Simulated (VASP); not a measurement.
Wanted: the native input for a VASP 6.6.1 run.

```
Task                   : single point
Functional             : PBEsol
Potentials or basis    : VASP PAW PBE potentials, release 64 (Re)
Cutoff                 : 520 eV
k mesh                 : 15 × 15 × 4
Occupations            : gaussian, width 0.15 eV
Spin                   : no spin polarisation
Dipole correction      : no
Further INCAR settings : ALGO = Normal; EDIFF = 1e-06; NBANDS = 22
```

The structure of Re lies in POSCAR:

```
Re
1.0
    2.7502953086      0.0000000000      0.0000000000
   -1.3751476543      2.3818256051      0.0000000000
    0.0000000000      0.0000000000      8.8865804656
Re
4
Direct
    0.3333333333      0.6666666667      0.1250000000
    0.3333333333      0.6666666667      0.6250000000
    0.6666666667      0.3333333333      0.3750000000
    0.6666666667      0.3333333333      0.8750000000
```

One way to write it, as run:

INCAR

```
SYSTEM = Re
  PREC = Accurate
  ENCUT = 520
  EDIFF = 1E-6
  ISMEAR = 0
  SIGMA = 0.15
  LREAL = .FALSE.
  LASPH = .TRUE.
  NELM = 100
  ALGO = Normal
  ISIF = 2
  LWAVE = .FALSE.
  LCHARG = .FALSE.
  GGA = PS
  NBANDS = 22
```

KPOINTS

```
regular mesh
0
G
  15 15 4
  0 0 0
```

Potentials or basis: VASP PAW PBE potentials, release 64 (Re).

Run with:

```bash
$ cat potpaw_PBE.64/Re/POTCAR > POTCAR
$ mpirun -np 1 vasp_std > vasp.out
```

It gave:

- Pressure: 0.1 GPa
- Band gap on the k mesh: zero (bands 14 and 15 overlap by 2.57 eV)

Caveat: the PAW data sets were made with another functional, which shifts forces and pressure a little; spin-orbit coupling is left out, which moves the levels of the heavy elements.

It took 86 s on 1 thread of Intel Xeon 8481C (shared host), peak memory 0.23 GiB.
